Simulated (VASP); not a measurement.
# Si (a cell with a defect) in VASP: notebook

Runs on Si (a cell with a defect). Level: r2SCAN. Tasks: single point, relaxation of the atoms.

Program: VASP 6.6.1. These are calculated values, not measurements. Logs are shortened: lines on timing, memory, paths and dates and some standing lists are left out, and cuts for length are marked.

### Step 1. The cell of the first run

The cell holds a defect, 17 atoms: a = 7.679 Å, b = 7.679 Å, c = 7.679 Å, α = 60.00°, β = 60.00°, γ = 60.00°.

### Step 2. Single point, r2SCAN

POSCAR

```
Si
1.0
    0.0000000000      5.4300000000      5.4300000000
    5.4300000000      0.0000000000      5.4300000000
    5.4300000000      5.4300000000      0.0000000000
Si
17
Direct
    0.0000390424     -0.0000255985      0.0000195212
    0.1247508287      0.1244767956      0.1246906077
    0.0031908840      0.0027833333      0.4971093002
    0.1247965930      0.1246140884      0.6261166667
    0.0031966851      0.4968871087      0.0031062615
    0.1247917127      0.6260797422      0.1247414365
    0.0032609576      0.4970401473      0.4971548803
    0.1313164825      0.6228732044      0.6231404236
    0.4971674033      0.0027902394      0.0031071823
    0.6261339779      0.1246218232      0.1247542357
    0.4971651934      0.0030082873      0.4971263352
    0.6232637201      0.1306790055      0.6231965009
    0.4971958564      0.4970422652      0.0031940147
    0.6232230203      0.6228891344      0.1311874770
    0.5004644567      0.4998736648      0.5003454880
    0.6233932781      0.6231890424      0.6233393186
    0.7504744015      0.7498659300      0.7503471455
```

INCAR.step1

```
  PREC = Accurate
  ENCUT = 520
  ISMEAR = -1
  SIGMA = 0.02
  LREAL = Auto
  LASPH = True
  NELM = 80
  NBANDS = 48
  GGA = PE
  ALGO = Normal
  EDIFF = 1E-4
  LWAVE = True
  LCHARG = False
```

INCAR.step2

```
  PREC = Accurate
  ENCUT = 520
  EDIFF = 1E-6
  ISMEAR = -1
  SIGMA = 0.02
  LREAL = Auto
  LASPH = True
  NELM = 80
  ALGO = Normal
  ISIF = 2
  LWAVE = False
  LCHARG = True
  METAGGA = R2SCAN
  LMIXTAU = True
  LELF = True
  LVHAR = True
  NBANDS = 48
  ISTART = 1
```

KPOINTS

```
regular mesh
0
Gamma
  2 2 2
```

Potentials or basis: VASP PAW PBE potentials, release 64 (Si).

Launch:

```bash
> cat potpaw_PBE.64/Si/POTCAR > POTCAR
> cp INCAR.step1 INCAR
> mpirun -np 1 vasp_std > vasp.out
> cp INCAR.step2 INCAR
> mpirun -np 1 vasp_std > vasp.out
```

OUTCAR:

```text
PREC = Accurate
   ENCUT = 520
   EDIFF = 1E-6
   ISMEAR = -1
   LREAL = Auto
   LASPH = True
   NELM = 80
   ISIF = 2
   METAGGA = R2SCAN
   ISTART = 1

 ion  position               nearest neighbor table
   1  0.000  1.000  0.000-   2 2.34   6 2.34   4 2.34  10 2.34
   2  0.125  0.124  0.125-   5 2.34   9 2.34   3 2.34   1 2.34
   3  0.003  0.003  0.497-   2 2.34   4 2.34   8 2.38  12 2.38  17 2.75
   4  0.125  0.125  0.626-  11 2.33   7 2.34   3 2.34   1 2.34
   5  0.003  0.497  0.003-   2 2.34   6 2.34   8 2.38  14 2.38  17 2.74
   6  0.125  0.626  0.125-  13 2.34   7 2.34   5 2.34   1 2.34
   7  0.003  0.497  0.497-   6 2.34   4 2.34  16 2.38   8 2.38  17 2.75
   8  0.131  0.623  0.623-  15 2.31   7 2.38   3 2.38   5 2.38  17 2.39
   9  0.497  0.003  0.003-   2 2.34  10 2.34  14 2.38  12 2.38  17 2.75
  10  0.626  0.125  0.125-  11 2.34  13 2.34   9 2.34   1 2.34
  11  0.497  0.003  0.497-   4 2.33  10 2.34  16 2.38  12 2.38  17 2.75
  12  0.623  0.131  0.623-  15 2.31  11 2.38   9 2.38   3 2.38  17 2.39
  13  0.497  0.497  0.003-   6 2.34  10 2.34  16 2.38  14 2.38  17 2.75
  14  0.623  0.623  0.131-  15 2.31  13 2.38   9 2.38   5 2.38  17 2.39
  15  0.500  0.500  0.500-   8 2.31  14 2.31  12 2.31  16 2.32
  16  0.623  0.623  0.623-  15 2.32  11 2.38  13 2.38   7 2.38  17 2.39
  17  0.750  0.750  0.750-  16 2.39  12 2.39  14 2.39   8 2.39   5 2.74   3 2.75   9 2.75   7 2.75
                            13 2.75  11 2.75

  LATTYP: Found a face centered cubic cell.
 ALAT       =    10.8600000000

  Lattice vectors:

 A1 = (   0.0000000000,   5.4300000000,   5.4300000000)
 A2 = (   5.4300000000,   0.0000000000,   5.4300000000)
 A3 = (   5.4300000000,   5.4300000000,   0.0000000000)

Analysis of symmetry for initial positions (statically):
=====================================================================
 Subroutine PRICEL returns:
 Original cell was already a primitive cell.

 Routine SETGRP: Setting up the symmetry group for a
 face centered cubic supercell.

 Subroutine GETGRP returns: Found  1 space group operations
 (whereof  1 operations were pure point group operations)
 out of a pool of 48 trial point group operations.

The static configuration has the point symmetry C_1 .

Analysis of symmetry for dynamics (positions and initial velocities):
=====================================================================
 Subroutine PRICEL returns:
 Original cell was already a primitive cell.

 Routine SETGRP: Setting up the symmetry group for a
 face centered cubic supercell.

 Subroutine GETGRP returns: Found  1 space group operations
 (whereof  1 operations were pure point group operations)
 out of a pool of 48 trial point group operations.

The dynamic configuration has the point symmetry C_1 .

 Subroutine INISYM returns: Found  1 space group operations
 (whereof  1 operations are pure point group operations),
 and found     1 'primitive' translations

----------------------------------------------------------------------------------------

                                     Primitive cell

  volume of cell :     320.2060

  direct lattice vectors                    reciprocal lattice vectors
     0.000000000  5.430000000  5.430000000    -0.092081031  0.092081031  0.092081031
     5.430000000  0.000000000  5.430000000     0.092081031 -0.092081031  0.092081031
     5.430000000  5.430000000  0.000000000     0.092081031  0.092081031 -0.092081031

  length of vectors
     7.679179644  7.679179644  7.679179644     0.159489025  0.159489025  0.159489025

  position of ions in fractional coordinates (direct lattice)
     0.000039042  0.999974401  0.000019521
     0.124750829  0.124476796  0.124690608
     0.003190884  0.002783333  0.497109300
     0.124796593  0.124614088  0.626116667
     0.003196685  0.496887109  0.003106262
     0.124791713  0.626079742  0.124741437
[... 9 lines left out ...]
     0.623393278  0.623189042  0.623339319
     0.750474401  0.749865930  0.750347146

  ion indices of the primitive-cell ions
   primitive index   ion index
                 1           1
                 2           2
                 3           3
                 4           4
                 5           5
                 6           6
[... 9 lines left out ...]
                16          16
                17          17

----------------------------------------------------------------------------------------

 KPOINTS: regular mesh

Automatic generation of k-mesh.
 Grid dimensions read from file:
 generate k-points for:    2    2    2

 Generating k-lattice:

  Cartesian coordinates                     Fractional coordinates (reciprocal lattice)
    -0.046040516  0.046040516  0.046040516     0.500000000  0.000000000  0.000000000
     0.046040516 -0.046040516  0.046040516     0.000000000  0.500000000  0.000000000
     0.046040516  0.046040516 -0.046040516     0.000000000  0.000000000  0.500000000

  Length of vectors
     0.079744512  0.079744512  0.079744512

  Shift w.r.t. Gamma in fractional coordinates (k-lattice)
     0.000000000  0.000000000  0.000000000

 Subroutine IBZKPT returns following result:
 ===========================================

 Found      8 irreducible k-points:

 Following reciprocal coordinates:
            Coordinates               Weight
  0.000000  0.000000  0.000000      1.000000
  0.500000  0.000000  0.000000      1.000000
  0.000000  0.500000  0.000000      1.000000
  0.000000  0.000000  0.500000      1.000000
  0.500000  0.500000  0.500000      1.000000
  0.500000  0.500000  0.000000      1.000000
  0.000000  0.500000  0.500000      1.000000
  0.500000  0.000000  0.500000      1.000000
   k-points           NKPTS =      8   k-points in BZ     NKDIM =      8   number of bands    NBANDS=     48
   number of dos      NEDOS =    301   number of ions     NIONS =     17
   total plane-waves  NPLWV = 216000
   dimension x,y,z NGX =    60 NGY =   60 NGZ =   60
   dimension x,y,z NGXF=   120 NGYF=  120 NGZF=  120
   ions per type =              17
   NGX,Y,Z   is equivalent  to a cutoff of  12.99, 12.99, 12.99 a.u.
   NGXF,Y,Z  is equivalent  to a cutoff of  25.98, 25.98, 25.98 a.u.
 SYSTEM =  unknown system
   PREC   = accura    normal or accurate (medium, high low for compatibility)
   ISTART =      1    job   : 0-new  1-cont  2-samecut
   ICHARG =      0    charge: 1-file 2-atom 10-const
   ISPIN  =      1    spin polarized calculation?
   LNONCOLLINEAR =      F non collinear calculations
   LSORBIT =      F    spin-orbit coupling
   LASPH  =      T    aspherical Exc in radial PAW
   ENCUT  =  520.0 eV  38.22 Ry    6.18 a.u.  14.28 14.28 14.28*2*pi/ulx,y,z
   NELM   =     80;   NELMIN=  2; NELMDL=  0     # of ELM steps
   EDIFF  = 0.1E-05   stopping-criterion for ELM
   LREAL  =      T    real-space projection
   EDIFFG = 0.1E-04   stopping-criterion for IOM
   NSW    =      0    number of steps for IOM
   IBRION =     -1    ionic relax: 0-MD 1-quasi-New 2-CG
   NFREE  =      0    steps in history (QN), initial steepest desc. (CG)
   ISIF   =      2    stress and relaxation
   ISYM   =      2    0-nonsym 1-usesym 2-fastsym
   POTIM  = 0.5000    time-step for ionic-motion
   TEBEG  =    0.0;   TEEND  =   0.0 temperature during run
   PSTRESS=    0.0 pullay stress
   NELECT =      68.0000    total number of electrons
   NUPDOWN=      -1.0000    fix difference up-down
   EMIN   =  10.00;   EMAX   =-10.00  energy-range for DOS
   EFERMI =   0.00;   METHOD = LEGACY
   ISMEAR =    -1;   SIGMA  =   0.02  broadening in eV -4-tet -1-fermi 0-gaus
   EFERMI_NEDOS =   21; number of points for ismear=-14 and -15
   IALGO  =     38    algorithm
   IMIX   =      4    mixing-type and parameters
     AMIX     =   0.40;   BMIX     =  1.00
     AMIX_MAG =   1.60;   BMIX_MAG =  1.00
  volume/ion in A,a.u.               =      18.84       127.11
  Fermi-wavevector in a.u.,A,eV,Ry     =   0.976715  1.845724 12.979587  0.953973
  Thomas-Fermi vector in A             =   2.107356
   LORBIT       =      0    0 simple, 1 ext, 2 COOP (PROOUT), +10 PAW based schemes
   METAGGA = R2SCAN    functional components
   LHFCALC =     F    Hartree Fock is set to
   AEXX    =    0.0000 exact exchange contribution
   IVDW    =     0    specifies the selected vdW correction
   LEPSILON=     F    determine dielectric tensor
   LRPA    =     F    only Hartree local field effects (RPA)
 non-spin polarized calculation
  energy-cutoff  :      520.00
  volume of cell :      320.21
 maximum number of plane-waves:      8646
 NGX is ok and might be reduce to    60

 number of electron      68.0000001 magnetization

 Free energy of the ion-electron system (eV)
  ---------------------------------------------------
  ext. energy  EPLUGINS =         0.00000000
  ---------------------------------------------------
  free energy    TOTEN  =      -144.51542008 eV

  energy without entropy =     -144.50583695  energy(sigma->0) =     -144.51062852

 E-fermi :   6.9693     XC(G=0): -10.1391

 val. band max:        6.7510475795   @ k =   0.0000   0.0000   0.0000
 cond. band min:       6.9830447589   @ k =   0.5000   0.0000   0.5000
 fundamental gap:      0.2319971795
 Fermi energy:         6.9693233624

 k-point     1 :       0.0000    0.0000    0.0000
  band No.  band energies     occupation
      1      -7.0460      2.00000
      2      -4.3492      2.00000
      3      -4.2039      2.00000
      4      -4.2032      2.00000
      5      -4.2027      2.00000
      6      -3.3031      2.00000
[... 38 lines left out ...]
     45       8.2977      0.00000
     46       9.1863      0.00000

 k-point     2 :       0.5000    0.0000    0.0000
  band No.  band energies     occupation
      1      -6.6374      2.00000
      2      -5.5818      2.00000
      3      -4.1219      2.00000
      4      -3.9943      2.00000
      5      -3.9933      2.00000
      6      -3.4608      2.00000
[... 286 lines left out ...]
 k-point     8 :       0.5000    0.0000    0.5000
  band No.  band energies     occupation
      1      -6.5033      2.00000
      2      -5.3341      2.00000
      3      -4.5670      2.00000
      4      -4.4614      2.00000
      5      -4.4606      2.00000
      6      -4.1683      2.00000
[... 38 lines left out ...]
     45      10.3329      0.00000
     46      10.3542      0.00000
 [bands above 46 left out]

------------------------ aborting loop because EDIFF is reached ----------------------------------------

  FORCE on cell =-STRESS in cart. coord.  units (eV):
  Direction    XX          YY          ZZ          XY          YZ          ZX
  --------------------------------------------------------------------------------------
  -------------------------------------------------------------------------------------
  Total        7.8155156      7.8094721      7.8148428     -0.0009368     -0.0020201     -0.0006215
  in kB       39.1055803     39.0753411     39.1022137     -0.0046872     -0.0101075     -0.0031095
  external PRESSURE =      39.0943783 kB  Pullay stress =       0.0000000 kB

 VOLUME and BASIS-vectors are now :
 -----------------------------------------------------------------------------
  energy-cutoff  :      520.00
  volume of cell :      320.21
      direct lattice vectors                 reciprocal lattice vectors
     0.000000000  5.430000000  5.430000000    -0.092081031  0.092081031  0.092081031
     5.430000000  0.000000000  5.430000000     0.092081031 -0.092081031  0.092081031
     5.430000000  5.430000000  0.000000000     0.092081031  0.092081031 -0.092081031

 POSITION                                       TOTAL-FORCE (eV/Angst)
 -----------------------------------------------------------------------------------
      5.42997      0.00032      5.43007         0.000352      0.001059      0.000511
      1.35298      1.35447      1.35331        -0.012468     -0.013253     -0.012697
      2.71442      2.71663      0.03244         0.002448      0.001054     -0.012745
      4.07647      4.07746      1.35430         0.015107      0.011394     -0.016333
      2.71496      0.03423      2.71546         0.001079     -0.013813      0.000262
      4.07696      1.35497      4.07723         0.013492     -0.015103      0.012767
[... 9 lines left out ...]
      6.76865      6.76976      6.76894        -0.005705     -0.004474     -0.005417
      8.14616      8.14946      8.14685         0.000346     -0.000325      0.000141
 -----------------------------------------------------------------------------------
    total drift:                               -0.001714     -0.001061     -0.001822

  FREE ENERGIE OF THE ION-ELECTRON SYSTEM (eV)
  ---------------------------------------------------
  free  energy   TOTEN  =      -144.5154200806 eV

  energy  without entropy=     -144.5058369547  energy(sigma->0) =     -144.51062852
```

It took 8 min on 1 thread of Intel Xeon 6975P-C (Granite Rapids), shared host; peak memory 0.54 GiB.

Results:

- Free energy: -144.5154 eV
- Pressure: 3.9 GPa
- Largest force: 0.025 eV/Å
- Band gap on the k mesh: zero (bands 34 and 35 overlap by 0.23 eV)

Forces in eV/Å, atoms in the order of the input:
```
Si   0.000  0.001  0.001
Si  -0.012 -0.013 -0.013
Si   0.002  0.001 -0.013
Si   0.015  0.011 -0.016
Si   0.001 -0.014  0.000
Si   0.013 -0.015  0.013
Si   0.015  0.001 -0.002
Si   0.005 -0.002 -0.003
Si  -0.013  0.001  0.003
Si  -0.016  0.012  0.015
Si   0.000  0.021  0.001
Si   0.000  0.001  0.001
Si  -0.002  0.001  0.016
Si  -0.003 -0.001  0.004
Si   0.000  0.000  0.000
Si  -0.006 -0.004 -0.005
Si   0.000  0.000  0.000
```

Caveat: the k points lie up to 0.50 Å⁻¹ apart; the PAW data sets were made with another functional, which shifts forces and pressure a little.

### Step 3. Relaxation of the atoms, r2SCAN

POSCAR

```
Si
1.0
    0.0000000000      5.4300000000      5.4300000000
    5.4300000000      0.0000000000      5.4300000000
    5.4300000000      5.4300000000      0.0000000000
Si
17
Direct
    0.0000000000      0.0000000000      0.0000000000
    0.1250000000      0.1250000000      0.1250000000
    0.0000000000      0.0000000000      0.5000000000
    0.1250000000      0.1250000000      0.6250000000
    0.0000000000      0.5000000000      0.0000000000
    0.1250000000      0.6250000000      0.1250000000
    0.0000000000      0.5000000000      0.5000000000
    0.1250000000      0.6250000000      0.6250000000
    0.5000000000      0.0000000000      0.0000000000
    0.6250000000      0.1250000000      0.1250000000
    0.5000000000      0.0000000000      0.5000000000
    0.6250000000      0.1250000000      0.6250000000
    0.5000000000      0.5000000000      0.0000000000
    0.6250000000      0.6250000000      0.1250000000
    0.5000000000      0.5000000000      0.5000000000
    0.6250000000      0.6250000000      0.6250000000
    0.7538244400      0.7486881500      0.7526770200
```

INCAR.step1

```
ALGO = Normal
EDIFF = 1E-4
ENCUT = 520
GGA = PE
ISMEAR = -1
KPAR = 2
LASPH = True
LCHARG = False
LREAL = Auto
LWAVE = True
NCORE = 2
NELM = 60
PREC = Accurate
SIGMA = 0.02
```

INCAR.step2

```
ALGO = Normal
EDIFF = 1E-6
EDIFFG = -0.03
ENCUT = 520
IBRION = 2
ISIF = 2
ISMEAR = -1
ISTART = 1
KPAR = 2
LASPH = True
LCHARG = False
LMIXTAU = True
LREAL = Auto
LWAVE = False
METAGGA = R2SCAN
NCORE = 2
NELM = 60
NSW = 80
PREC = Accurate
SIGMA = 0.02
```

KPOINTS

```
k-points
0
Gamma
  2 2 2
```

Potentials or basis: VASP PAW PBE potentials, release 64 (Si).

Launch:

```bash
> cat potpaw_PBE.64/Si/POTCAR > POTCAR
> cp INCAR.step1 INCAR
> mpirun -np 4 vasp_std > vasp.out
> cp INCAR.step2 INCAR
> mpirun -np 4 vasp_std > vasp.out
```

It took 13 min on 4 MPI ranks of Intel Xeon Platinum 8259CL at 2.50GHz (Skylake/Cascade Lake), shared host; peak memory 0.37 GiB.

The run converged. Its results:

| Item | Value |
| --- | --- |
| Free energy | -144.5153 eV |
| Energy gained by relaxing | 6.6 meV/atom |
| Ionic steps | 6 |
| Pressure after relaxing | 3.9 GPa |
| Largest force after relaxing | 0.022 eV/Å |
| Band gap on the k mesh | zero (bands 34 and 35 overlap by 0.24 eV) |

Forces in eV/Å, atoms in the order of the input:
```
Si   0.000 -0.001  0.000
Si   0.004  0.001  0.003
Si  -0.006  0.003 -0.005
Si   0.001 -0.001 -0.003
Si  -0.002 -0.007  0.000
Si  -0.002 -0.002 -0.002
Si   0.002  0.007  0.008
Si   0.005  0.005  0.001
Si  -0.005  0.002 -0.005
Si  -0.003  0.000  0.002
Si   0.004  0.000  0.004
Si   0.006  0.004  0.007
Si   0.008  0.006  0.002
Si   0.001  0.007  0.004
Si  -0.001 -0.004 -0.002
Si  -0.008 -0.001 -0.006
Si  -0.005 -0.019 -0.008
```

The path:
```csv
step,energy change (eV),largest force (eV/Å),pressure (GPa)
1,0.0000,0.9634,4.36
2,-0.1089,0.1101,3.91
3,-0.1092,0.1230,3.90
4,-0.1114,0.0569,3.90
5,-0.1116,0.0631,3.91
6,-0.1119,0.0218,3.91
```

Final structure:
```yaml
crystal:
  lattice:
    - [0.00000, 5.43000, 5.43000]
    - [5.43000, 0.00000, 5.43000]
    - [5.43000, 5.43000, 0.00000]
  atoms:
    - { symbol: Si, position: [0.99997, 0.00001, 0.99997] }
    - { symbol: Si, position: [0.12457, 0.12447, 0.12455] }
    - { symbol: Si, position: [0.00298, 0.00284, 0.49711] }
    - { symbol: Si, position: [0.12467, 0.12458, 0.62626] }
    - { symbol: Si, position: [0.00298, 0.49705, 0.00295] }
    - { symbol: Si, position: [0.12462, 0.62633, 0.12460] }
    - { symbol: Si, position: [0.00298, 0.49713, 0.49716] }
    - { symbol: Si, position: [0.13170, 0.62276, 0.62271] }
    - { symbol: Si, position: [0.49713, 0.00284, 0.00296] }
    - { symbol: Si, position: [0.62624, 0.12459, 0.12466] }
    - { symbol: Si, position: [0.49721, 0.00284, 0.49720] }
    - { symbol: Si, position: [0.62312, 0.13049, 0.62314] }
    - { symbol: Si, position: [0.49717, 0.49714, 0.00295] }
    - { symbol: Si, position: [0.62279, 0.62286, 0.13143] }
    - { symbol: Si, position: [0.50091, 0.49969, 0.50063] }
    - { symbol: Si, position: [0.62345, 0.62351, 0.62347] }
    - { symbol: Si, position: [0.75134, 0.74957, 0.75094] }
```

Levels at points of the mesh, in eV from the Fermi level:
```csv
k point,band 30,band 31,band 32,band 33,band 34,band 35,band 36,band 37,band 38,band 39
"(0.00, 0.00, 0.00)",-1.98,-0.96,-0.96,-0.96,-0.23,-0.22,-0.22,0.15,0.15,0.46
"(0.50, 0.00, 0.00)",-1.79,-1.64,-1.63,-1.63,-0.35,0.60,0.62,0.99,0.99,1.46
"(0.00, 0.50, 0.00)",-1.79,-1.64,-1.63,-1.63,-0.35,0.60,0.61,0.99,0.99,1.46
"(0.00, 0.00, 0.50)",-1.79,-1.64,-1.63,-1.63,-0.35,0.60,0.62,0.99,0.99,1.46
"(0.50, 0.50, 0.50)",-1.79,-1.64,-1.63,-1.63,-0.35,0.60,0.61,0.99,0.99,1.45
"(0.50, 0.50, 0.00)",-2.26,-2.26,-2.12,-1.02,0.01,0.78,1.08,1.08,1.24,2.03
"(0.00, 0.50, 0.50)",-2.26,-2.26,-2.12,-1.02,0.01,0.78,1.08,1.08,1.24,2.03
"(0.50, 0.00, 0.50)",-2.26,-2.26,-2.12,-1.02,0.01,0.78,1.08,1.08,1.24,2.03
```

Caveat: the k points lie up to 0.50 Å⁻¹ apart; the PAW data sets were made with another functional, which shifts forces and pressure a little.

[end of part 1 of 2]

The gap in the log of VASP goes by the Fermi energy; the results here count the filled bands.